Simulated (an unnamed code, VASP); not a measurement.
Given: the input of a run of the unnamed code on Ti3Ni.

Contents of input.yaml:

```yaml
crystal:
  lattice:
    - [3.935175, 0.0, 0.0]
    - [0.0, 3.935175, 0.0]
    - [0.0, 0.0, 3.935175]
  atoms:
    - { symbol: Ni, position: [0.0, 0.0, 0.0], spin: 1.0 }
    - { symbol: Ti, position: [0.5, 0.5, 0.0], spin: 1.0 }
    - { symbol: Ti, position: [0.5, 0.0, 0.5], spin: 1.0 }
    - { symbol: Ti, position: [0.0, 0.5, 0.5], spin: 1.0 }
kpoints:
  mp_grid: { grid: [7, 7, 7] }
scf:
  occupations: { method: fermi_dirac, width: 0.05 }
hamiltonian:
  xc: pbesol
  pseudopotentials: { kind: all_electron, lapw: { basis_error: 0.001 } }
magnetization:
  spin_polarized: true
output:
  forces: true
  stress: true
  eigenvalues: true
  populations: true
```

Potentials or basis: all-electron LAPW, scalar-relativistic.

The run is started by

```console
$ dft run input.yaml --threads 4 --pin off --max-ram 12288MiB --backend cpu --events-out ev --progress --plain --runs-dir out
```

**Question.** Translate it to VASP 6.6.1. Potentials there: VASP PAW PBE potentials, release 64 (Ni, Ti_sv).

**Answer.** As run (the cutoff follows the program's own potentials):

INCAR

```
SYSTEM = Ti3Ni
ALGO = Normal
EDIFF = 1E-6
ENCUT = 520
GGA = PS
ISIF = 2
ISMEAR = -1
ISPIN = 2
LASPH = .TRUE.
LCHARG = .FALSE.
LMAXMIX = 4
LORBIT = 11
LREAL = .FALSE.
LWAVE = .FALSE.
MAGMOM = 1 1 1 1
NBANDS = 35
NELM = 150
PREC = Accurate
SIGMA = 0.05
```

File KPOINTS:

```
k-points
0
G
  7 7 7
  0 0 0
```

POSCAR

```
Ti3Ni
1.0
    3.9351750000      0.0000000000      0.0000000000
    0.0000000000      3.9351750000      0.0000000000
    0.0000000000      0.0000000000      3.9351750000
Ni Ti
1 3
Direct
    0.0000000000      0.0000000000      0.0000000000
    0.5000000000      0.5000000000      0.0000000000
    0.5000000000      0.0000000000      0.5000000000
    0.0000000000      0.5000000000      0.5000000000
```

Potentials or basis: VASP PAW PBE potentials, release 64 (Ni, Ti_sv).

The run is started by

```sh
$ cat potpaw_PBE.64/Ni/POTCAR potpaw_PBE.64/Ti_sv/POTCAR > POTCAR
$ mpirun -np 1 vasp_std > vasp.out
```

Both were run:

|  | VASP | unnamed code | unnamed code less VASP |
| --- | --- | --- | --- |
| gap on the k mesh at the Fermi level (eV) | none | none | - |
| pressure (GPa) | -5.4 | -5.1 | +0.33 |
| net moment per atom (μB) | 0.00 | 0.00 | -0.003 |

VASP's potentials were made for PBE, not for PBEsol. A gap of «none» marks a metal or a gap that the smearing closes. The unnamed code ran all-electron here, and VASP with PAW potentials.

Cost of the runs:

|  | unnamed code | VASP |
| --- | --- | --- |
| wall time | 11 s | not given |
| run on | 4 threads | 1 core |
| processor | Arm Neoverse V2 | Intel Xeon 8259CL |
| launch command | `dft run input.yaml --threads 4 --pin off --max-ram 12288MiB --backend cpu --events-out ev --progress --plain --runs-dir out` | `mpirun -np 1 vasp_std > vasp.out` |

Each run was timed once on a host shared with other jobs, which can slow it. A run may also have computed things that aren't shown. The unnamed code was a development build.
